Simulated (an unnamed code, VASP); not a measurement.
This is a calculation of TlPt for the unnamed code.

Contents of input.yaml:

```yaml
crystal:
  lattice:
    - [5.605, 0.0, 0.0]
    - [-2.8025, 4.8540723882, 0.0]
    - [0.0, 0.0, 4.639]
  atoms:
    - { symbol: Tl, position: [0.00923, 0.49897, -0.004088] }
    - { symbol: Tl, position: [0.501993, 0.499151, 0.006671] }
    - { symbol: Tl, position: [0.503185, -0.002252, -0.002383] }
    - { symbol: Pt, position: [0.660993, 0.330957, 0.491536] }
    - { symbol: Pt, position: [0.332349, 0.667662, 0.500095] }
    - { symbol: Pt, position: [0.007477, 0.006301, 0.000342] }
hamiltonian:
  xc: pbe
  pseudopotentials: { kind: paw }
kpoints:
  mp_grid: { grid: [6, 6, 6] }
scf:
  occupations: { method: fermi_dirac, width: 0.05 }
output:
  forces: true
  stress: true
  eigenvalues: true
```

Potentials or basis: unnamed-code PAW.

The run is started by

```bash
$ dft run input.yaml --threads 2 --pin off --max-ram 5120MiB --backend cpu --events-out ev --progress --plain --runs-dir out
```

**Question.** Translate it to VASP 6.6.1. Potentials there: VASP PAW PBE potentials, release 64 (Tl_d, Pt).

**Answer.** As run (the cutoff follows the program's own potentials):

The input INCAR:

```
SYSTEM = TlPt
ALGO     = Fast           ! electronic algorithm
EDIFF    = 1E-6           ! SCF threshold, eV
ENCUT    = 520            ! plane-wave cutoff, eV
GGA      = PE             ! functional
ISIF     = 2              ! what is computed and relaxed
ISMEAR   = -1             ! smearing method
LASPH    = .True.         ! aspherical terms in the spheres
LCHARG   = .True.         ! write CHGCAR
LELF     = .True.         ! ELF
LREAL    = .False.        ! projectors in reciprocal space
LVHAR    = .True.       
LWAVE    = .False.        ! write WAVECAR
NBANDS   = 44             ! bands
NELM     = 100            ! most SCF steps
PREC     = Accurate       ! precision mode
SIGMA    = 0.05           ! smearing width, eV
```

KPOINTS

```
k-points
0
Gamma
  6 6 6
  0 0 0
```

POSCAR

```
TlPt
1.0
    5.6050000000      0.0000000000      0.0000000000
   -2.8025000000      4.8540723882      0.0000000000
    0.0000000000      0.0000000000      4.6390000000
Tl Pt
3 3
Direct
    0.0092300000      0.4989700000     -0.0040880000
    0.5019930000      0.4991510000      0.0066710000
    0.5031850000     -0.0022520000     -0.0023830000
    0.6609930000      0.3309570000      0.4915360000
    0.3323490000      0.6676620000      0.5000950000
    0.0074770000      0.0063010000      0.0003420000
```

Potentials or basis: VASP PAW PBE potentials, release 64 (Tl_d, Pt).

The run is started by

```console
$ cat potpaw_PBE.64/Tl_d/POTCAR potpaw_PBE.64/Pt/POTCAR > POTCAR
$ mpirun -np 1 vasp_std > vasp.out
```

Both were run:

|  | VASP | unnamed code | unnamed code less VASP |
| --- | --- | --- | --- |
| gap on the k mesh at the Fermi level (eV) | none | none | - |
| pressure (GPa) | 13.5 | 13.5 | -0.04 |
| traceless stress, the component that is largest in VASP (GPa) | -9.20 | -9.21 | -0.008 |
| rms of the force components (eV/Å) | 0.313 | 0.311 | -0.0023 |

Atom by atom the forces differ by 0.002 eV/Å (rms over components). A gap of «none» marks a metal or a gap that the smearing closes. The functional is the same, so the differences come from potentials, cutoffs and numerics. VASP's potentials hold 69 valence electrons a cell and the unnamed code's 93, so a difference there can come from the potentials and not from the codes.

Neither program's run includes spin-orbit coupling.

Time and hardware:

|  | unnamed code | VASP |
| --- | --- | --- |
| wall time | 30 s | not given |
| run on | 2 threads | 1 core |
| processor | AMD EPYC 7B13 (Zen 3) | Intel Xeon Platinum 8259CL (Skylake/Cascade Lake) |
| launch command | `dft run input.yaml --threads 2 --pin off --max-ram 5120MiB --backend cpu --events-out ev --progress --plain --runs-dir out` | `mpirun -np 1 vasp_std > vasp.out` |

Each time is that of a single run on a shared host, so it is rough. A time includes anything else that the run computed. The unnamed code was a development build. These times show the scale of the cost.
